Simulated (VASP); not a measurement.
Input of a VASP 6.6.1 run:

INCAR

```
PREC     = Accurate       # precision mode
ENCUT    = 520            # plane-wave cutoff, eV
EDIFF    = 1E-6           # SCF threshold, eV
ISMEAR   = 0              # smearing method
SIGMA    = 0.1            # smearing width, eV
LREAL    = F              # projectors in reciprocal space
LASPH    = T              # aspherical terms in the spheres
NELM     = 150            # most SCF steps
ALGO     = Normal         # electronic algorithm
ISIF     = 2              # what is computed and relaxed
LWAVE    = F              # write WAVECAR
LCHARG   = F              # write CHGCAR
ISPIN    = 2              # spin polarisation
MAGMOM   = 0 0 0 0 1 1 1  # initial moments
LORBIT   = 11             # projections on sites
GGA      = PE             # functional
NBANDS   = 37             # bands
```

Contents of KPOINTS:

```
Automatic mesh
0
Gamma
  4 4 4
```

POSCAR

```
Ba3AlN3
1.0
    6.0982123862      0.0000000000      0.0000000000
    0.0000000000      6.0982123862      0.0000000000
    0.0000000000      0.0000000000      6.0982123862
Ba Al N
3 1 3
Direct
    0.5000000000      0.0000000000      0.0000000000
    0.0000000000      0.5000000000      0.0000000000
    0.0000000000      0.0000000000      0.5000000000
    0.0000000000      0.0000000000      0.0000000000
    0.5000000000      0.0000000000      0.5000000000
    0.5000000000      0.5000000000      0.0000000000
    0.0000000000      0.5000000000      0.5000000000
```

Potentials or basis: VASP PAW PBE potentials, release 64 (Ba_sv, Al, N).

Command:

```sh
$ cat potpaw_PBE.64/Ba_sv/POTCAR potpaw_PBE.64/Al/POTCAR potpaw_PBE.64/N/POTCAR > POTCAR
$ mpirun -np 1 vasp_std > vasp.out
```

Problem. Predict the net moment.

Solution. 5.57 μB per cell.

Problem. What does it give for the pressure?

Solution. 0.7 GPa.

Run time: the PBE single point behind this (7 atoms in its input) took 2.1 min of wall time on one MPI rank of AMD EPYC 9R45 (Zen 5). The host was shared, so the time is rough.
